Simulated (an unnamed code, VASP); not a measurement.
## One calculation of Zr2BiN2, two programs

File INCAR:

```
SYSTEM = Zr2BiN2
PREC = Accurate ; ENCUT = 600
EDIFF = 1E-6 ; ISMEAR = 0
SIGMA = 0.1 ; LREAL = .FALSE.
LASPH = .TRUE. ; NELM = 80
ALGO = Normal ; ISIF = 3
LWAVE = .FALSE. ; LCHARG = .FALSE.
GGA = PE ; IBRION = 2
NSW = 100 ; EDIFFG = -0.01
```

File KPOINTS:

```
Automatic mesh
0
G
  10 10 6
  0 0 0
```

The input POSCAR:

```
Zr2BiN2
1.0
    3.9358908100      0.0000000000      0.0000000000
    0.0000000000      3.9358908100      0.0000000000
    0.0000000000      0.0000000000      7.1934563567
Zr Bi N
2 1 2
Direct
    0.5000000000      0.0000000000      0.5000000000
    0.0000000000      0.5000000000      0.5000000000
    0.0000000000      0.0000000000      0.0000000000
    0.0000000000      0.0000000000      0.6688402091
    0.0000000000      0.0000000000      0.3311597909
```

Input for the unnamed code:

```yaml
crystal:
  lattice:
    - [3.93589081, 0.0, 0.0]
    - [0.0, 3.93589081, 0.0]
    - [0.0, 0.0, 7.1934563567]
  atoms:
    - { symbol: Zr, position: [0.5, 0.0, 0.5] }
    - { symbol: Zr, position: [0.0, 0.5, 0.5] }
    - { symbol: Bi, position: [0.0, 0.0, 0.0] }
    - { symbol: "N", position: [0.0, 0.0, 0.6688402091] }
    - { symbol: "N", position: [0.0, 0.0, 0.3311597909] }
basis:
  ecutwfc: 420
kpoints:
  mp_grid: { grid: [10, 10, 6] }
hamiltonian:
  xc: pbe
scf:
  occupations: { method: gaussian, width: 0.1 }
output:
  forces: true
  stress: true
  eigenvalues: true
  write_density: true
  write_potential: true
  elf: true
  volumetric_format: npy
relax:
  adjacent_minimum: "off"
  f_tol: 0.01
  max_steps: 80
  cell: { stress_tol: 0.05 }
```

Alike in both runs: task relaxation of cell and atoms; functional PBE; k mesh 10 × 10 × 6; occupations gaussian, width 0.1 eV; no spin polarisation.

```csv
,VASP,unnamed code
version,VASP 6.6.1,unnamed code
potentials or method,"VASP PAW PBE potentials, release 64 (Zr_sv, Bi_d, N)","scalar-relativistic, plane waves, PAW"
plane-wave cutoff (eV),600,420
valence electrons in the cell,49,49
```

VASP gave:

| Quantity | Value |
| --- | --- |
| gap on the k mesh at the Fermi level, each at its own relaxed structure (eV) | none |
| relaxed volume (Å³/atom) | 22.23 |
| relaxed length of the cell vector where the two differ most in proportion (Å) | 7.280 |

Q: Which values does the unnamed code return?

A: gap on the k mesh at the Fermi level, each at its own relaxed structure (eV): none; relaxed volume (Å³/atom): 22.22; relaxed length of the cell vector where the two differ most in proportion (Å): 7.276.

A gap of «none» marks a metal or a gap that the smearing closes.

Spin-orbit coupling is off throughout.

How long it took:

|  | unnamed code | VASP |
| --- | --- | --- |
| wall time | 62 s | not given |
| run on | 1 thread | 1 core |
| processor | Intel Xeon Platinum 8488C (Sapphire Rapids) | Intel Xeon 6975P-C (Granite Rapids) |
| launch command | `dft run input.yaml --threads 1 --pin off --max-ram 2560MiB --backend cpu --events-out ev --progress --plain --runs-dir out` | `mpirun -np 1 vasp_std > vasp.out` |

Each run was timed once on a shared host, so it is rough. The unnamed code's time covers its whole relaxation, of 5 steps. The unnamed code was a development build.
